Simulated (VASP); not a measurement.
Wanted: the native input for a VASP 6.6.1 run.

- Task: relaxation of cell and atoms
- Functional: PBE
- Potentials or basis: VASP PAW PBE potentials, release 64 (Ag, P)
- Cutoff: 500 eV
- k mesh: 4 × 4 × 4
- Occupations: gaussian, width 0.1 eV
- Spin: no spin polarisation
- Dipole correction: no
- Further INCAR settings: ALGO = Normal; EDIFF = 1e-07; IBRION = 2; EDIFFG = -0.04; NSW = 90; ISIF = 3

The structure of Ag3P2 lies in POSCAR:

```
Ag3P2
1.0
    4.4139805200      0.0000000000      0.0000000000
    0.0000000000      4.4139805200      0.0000000000
    0.0000000000      0.0000000000      6.2423111100
Ag P
3 2
Direct
    0.0000000000      0.0000000000      0.0000000000
    0.5000000000      0.5000000000      0.5000000000
    0.0000000000      0.0000000000      0.5000000000
    0.5000000000      0.0000000000      0.7500000000
    0.0000000000      0.5000000000      0.2500000000
```

This cell differs from its parent crystal: atoms taken out.

These files were run (other wordings do the same):

INCAR

```
ALGO = Normal
EDIFF = 1E-7
EDIFFG = -0.04
ENCUT = 500
GGA = PE
GGA_COMPAT = False
IBRION = 2
ISIF = 3
ISMEAR = 0
LASPH = True
LCHARG = False
LREAL = False
LWAVE = False
NELM = 120
NELMIN = 4
NSW = 90
PREC = Accurate
SIGMA = 0.1
```

KPOINTS

```
k-points
0
Gamma
  4 4 4
```

Potentials or basis: VASP PAW PBE potentials, release 64 (Ag, P).

Launch:

```sh
$ cat potpaw_PBE.64/Ag/POTCAR potpaw_PBE.64/P/POTCAR > POTCAR
$ mpirun -np 1 vasp_std > vasp.out
```

It gave:

```
Relaxed volume                        : 20.72 Å³/atom
Relaxed cell                          : a = 4.173 Å, b = 4.173 Å, c = 5.949 Å, α = 90.00°, β = 90.00°, γ = 90.00°
Space group after relaxing (to 0.1 Å) : P-4m2 (No. 115)
Energy gained by relaxing             : 102.9 meV/atom
Ionic steps                           : 6
Pressure after relaxing               : -0.2 GPa
Largest force after relaxing          : 0.019 eV/Å
Band gap on the k mesh                : zero (an odd number of electrons rules out a gap without spin polarisation)
```

Caveat: the cell differs from its parent crystal (atoms taken out).

It took 2.8 min on 1 thread of Intel(R) Xeon(R) Processor (Emerald Rapids) (shared host), peak memory 0.24 GiB.
